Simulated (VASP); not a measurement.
A run of VASP 6.6.1 is set up as follows.

Contents of POSCAR:

```
GaN
1.0
    0.0000000000      2.2490927272      2.2490927272
    2.2490927272      0.0000000000      2.2490927272
    2.2490927272      2.2490927272      0.0000000000
Ga N
1 1
Direct
    0.0000000000      0.0000000000      0.0000000000
    0.2500000000      0.2500000000      0.2500000000
```

The input INCAR.step1:

```
SYSTEM = GaN
PREC     = Accurate       ! precision mode
ENCUT    = 660            ! plane-wave cutoff, eV
ISMEAR   = 0              ! smearing method
SIGMA    = 0.02           ! smearing width, eV
LREAL    = .False.        ! projectors in reciprocal space
LASPH    = .True.         ! aspherical terms in the spheres
NELM     = 120            ! most SCF steps
NBANDS   = 16             ! bands
GGA      = PE             ! functional
ALGO     = Normal         ! electronic algorithm
EDIFF    = 1E-5           ! SCF threshold, eV
LWAVE    = .True.         ! write WAVECAR
LCHARG   = .False.        ! write CHGCAR
GGA_COMPAT= .False.
```

The input INCAR.step2:

```
SYSTEM = GaN
PREC     = Accurate       ! precision mode
ENCUT    = 660            ! plane-wave cutoff, eV
EDIFF    = 1E-6           ! SCF threshold, eV
ISMEAR   = 0              ! smearing method
SIGMA    = 0.02           ! smearing width, eV
LREAL    = .False.        ! projectors in reciprocal space
LASPH    = .True.         ! aspherical terms in the spheres
NELM     = 120            ! most SCF steps
ALGO     = Normal         ! electronic algorithm
ISIF     = 2              ! what is computed and relaxed
LWAVE    = .False.        ! write WAVECAR
LCHARG   = .False.        ! write CHGCAR
METAGGA  = R2SCAN         ! meta-GGA
LMIXTAU  = .True.       
NBANDS   = 16             ! bands
ISTART   = 1            
GGA_COMPAT= .False.
```

KPOINTS

```
Automatic mesh
0
Gamma
  10 10 10
  0 0 0
```

Potentials or basis: VASP PAW PBE potentials, release 64 (Ga_d, N).

Command:

```sh
$ cat potpaw_PBE.64/Ga_d/POTCAR potpaw_PBE.64/N/POTCAR > POTCAR
$ cp INCAR.step1 INCAR
$ mpirun -np 1 vasp_std > vasp.out
$ cp INCAR.step2 INCAR
$ mpirun -np 1 vasp_std > vasp.out
```

Predict the band gap on the k mesh.

2.16 eV.

Estimate the pressure.

1.2 GPa.

Caveat: the PAW data sets were made with another functional, which shifts forces and pressure a little.

Cost: the r2SCAN single point behind this (2 atoms in its input) needed 70 s of wall time on one MPI rank of Intel Xeon 8481C. The host was shared, so the time is rough.
